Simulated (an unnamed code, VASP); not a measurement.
## One calculation of AlGa3N4, two programs

INCAR

```
ALGO     = Normal         # electronic algorithm
EDIFF    = 1E-7           # SCF threshold, eV
ENCUT    = 520            # plane-wave cutoff, eV
GGA      = CA             # functional
ISIF     = 2              # what is computed and relaxed
ISMEAR   = 0              # smearing method
LASPH    = T              # aspherical terms in the spheres
LCHARG   = T              # write CHGCAR
LELF     = T              # ELF
LREAL    = F              # projectors in reciprocal space
LVHAR    = T            
LWAVE    = F              # write WAVECAR
NBANDS   = 41             # bands
NELM     = 60             # most SCF steps
PREC     = Accurate       # precision mode
SIGMA    = 0.05           # smearing width, eV
```

KPOINTS

```
k-points
0
Gamma
  6 6 6
```

Contents of POSCAR:

```
AlGa3N4
1.0
    4.4716853600      0.0000000000      0.0000000000
    0.0000000000      4.4716853600      0.0000000000
    0.0000000000      0.0000000000      4.4716853600
Al Ga N
1 3 4
Direct
    0.0000000000      0.0000000000      0.0000000000
    0.5000000000      0.5000000000      0.0139768331
    0.5000000000      0.0000000000      0.5000000000
    0.0000000000      0.5000000000      0.5000000000
    0.7557144200      0.7557144200      0.2442855800
    0.7557144200      0.2442855800      0.7557144200
    0.2442855800      0.7557144200      0.7557144200
    0.2442855800      0.2442855800      0.2442855800
```

Input for the unnamed code:

```yaml
crystal:
  lattice:
    - [4.47168536, 0.0, 0.0]
    - [0.0, 4.47168536, 0.0]
    - [0.0, 0.0, 4.47168536]
  atoms:
    - { symbol: Al, position: [0.0, 0.0, 0.0] }
    - { symbol: Ga, position: [0.5, 0.5, 0.0139768331] }
    - { symbol: Ga, position: [0.5, 0.0, 0.5] }
    - { symbol: Ga, position: [0.0, 0.5, 0.5] }
    - { symbol: "N", position: [0.75571442, 0.75571442, 0.24428558] }
    - { symbol: "N", position: [0.75571442, 0.24428558, 0.75571442] }
    - { symbol: "N", position: [0.24428558, 0.75571442, 0.75571442] }
    - { symbol: "N", position: [0.24428558, 0.24428558, 0.24428558] }
basis:
  ecutwfc: 420
kpoints:
  mp_grid: { grid: [6, 6, 6] }
hamiltonian:
  xc: lda
scf:
  occupations: { method: gaussian, width: 0.05 }
output:
  forces: true
  stress: true
  eigenvalues: true
```

Alike in both runs: task single point; functional LDA; k mesh 6 × 6 × 6; occupations gaussian, width 0.05 eV; no spin polarisation.

|  | VASP | unnamed code |
| --- | --- | --- |
| version | VASP 6.6.1 | unnamed code |
| potentials or method | VASP PAW LDA potentials, release 64 (Al, Ga_d, N) | scalar-relativistic, plane waves, PAW |
| plane-wave cutoff (eV) | 520 | 420 |
| valence electrons in the cell | 62 | 62 |

|  | VASP | unnamed code | unnamed code less VASP |
| --- | --- | --- | --- |
| gap on the k mesh at the Fermi level (eV) | 2.32 | 2.31 | -0.015 |
| least direct gap on the mesh (eV) | 2.32 | 2.31 | -0.015 |
| pressure (GPa) | -4.8 | -5.7 | -0.89 |
| traceless stress, the component that is largest in VASP (GPa) | 0.81 | 0.76 | -0.043 |
| rms of the force components (eV/Å) | 0.261 | 0.259 | -0.0018 |

LDA's correlation is that of Perdew and Zunger in VASP and of Perdew and Wang (1992) in the unnamed code. Atom by atom the forces differ by 0.012 eV/Å (rms over components).

Cost of the runs:

- unnamed code: 17 s of wall time on 2 threads of an AMD EPYC 7R43 (Zen 3), started by `dft run input.yaml --threads 2 --pin off --max-ram 5120MiB --backend cpu --events-out ev --progress --plain --runs-dir out`.

Each run was timed once on a host shared with other jobs, which can slow it. A run may also have computed things that aren't shown. The unnamed code was a development build.
